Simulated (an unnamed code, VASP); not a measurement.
**Si2Br3 in VASP and in the unnamed code**

File INCAR:

```
SYSTEM = Si2Br3
PREC = Accurate
ENCUT = 600
EDIFF = 1E-6
ISMEAR = 0
SIGMA = 0.1
LREAL = .False.
LASPH = .True.
NELM = 60
ALGO = Normal
ISIF = 3
LWAVE = .False.
LCHARG = .False.
GGA = PE
IBRION = 2
NSW = 100
EDIFFG = -0.01
```

File KPOINTS:

```
Automatic mesh
0
Gamma
  6 6 10
  0 0 0
```

File POSCAR:

```
Si2Br3
1.0
    7.5821557576      0.0000000000      0.0000000000
   -3.7910778788      6.5663395015      0.0000000000
    0.0000000000      0.0000000000      3.5757524725
Si Br
2 3
Direct
    0.3333333333      0.6666666667      0.5000000000
    0.6666666667      0.3333333333      0.5000000000
    0.5000000000      0.0000000000      0.0000000000
    0.0000000000      0.5000000000      0.0000000000
    0.5000000000      0.5000000000      0.0000000000
```

Input for the unnamed code:

```yaml
crystal:
  lattice:
    - [7.5821557576, 0.0, 0.0]
    - [-3.7910778788, 6.5663395015, 0.0]
    - [0.0, 0.0, 3.5757524725]
  atoms:
    - { symbol: Si, position: [0.3333333333, 0.6666666667, 0.5] }
    - { symbol: Si, position: [0.6666666667, 0.3333333333, 0.5] }
    - { symbol: Br, position: [0.5, 0.0, 0.0] }
    - { symbol: Br, position: [0.0, 0.5, 0.0] }
    - { symbol: Br, position: [0.5, 0.5, 0.0] }
basis:
  ecutwfc: 420
kpoints:
  mp_grid: { grid: [6, 6, 10] }
hamiltonian:
  xc: pbe
scf:
  occupations: { method: gaussian, width: 0.1 }
output:
  forces: true
  stress: true
  eigenvalues: true
  write_density: true
  write_potential: true
  elf: true
  volumetric_format: npy
relax:
  adjacent_minimum: "off"
  f_tol: 0.01
  max_steps: 80
  cell: { stress_tol: 0.05 }
```

Alike in both runs: task relaxation of cell and atoms; functional PBE; k mesh 6 × 6 × 10; occupations gaussian, width 0.1 eV; no spin polarisation.

|  | VASP | unnamed code |
| --- | --- | --- |
| version | VASP 6.6.1 | unnamed code |
| potentials or method | VASP PAW PBE potentials, release 64 (Si, Br) | scalar-relativistic, plane waves, PAW |
| plane-wave cutoff (eV) | 600 | 420 |
| valence electrons in the cell | 29 | 29 |

VASP gave:

- gap on the k mesh at the Fermi level, each at its own relaxed structure (eV): none
- relaxed volume (Å³/atom): 35.86
- relaxed length of the cell vector where the two differ most in proportion (Å): 7.619

**Question.** Estimate the unnamed code's values.

**Answer.** gap on the k mesh at the Fermi level, each at its own relaxed structure (eV): none; relaxed volume (Å³/atom): 35.78; relaxed length of the cell vector where the two differ most in proportion (Å): 7.610.

A gap of «none» marks a metal or a gap that the smearing closes. The unnamed code's warnings: xc potential rough in thin density.

How long it took:

- unnamed code: 54 s of wall time on 1 thread of an Intel Xeon at 2.5 GHz (Skylake/Cascade Lake), started by `dft run input.yaml --threads 1 --pin off --max-ram 2560MiB --backend cpu --events-out ev --progress --plain --runs-dir out`.

Each run was timed once on a shared host, so it is rough. The unnamed code's time covers its whole relaxation, of 3 steps. The unnamed code was a development build. These times show the scale of the cost.
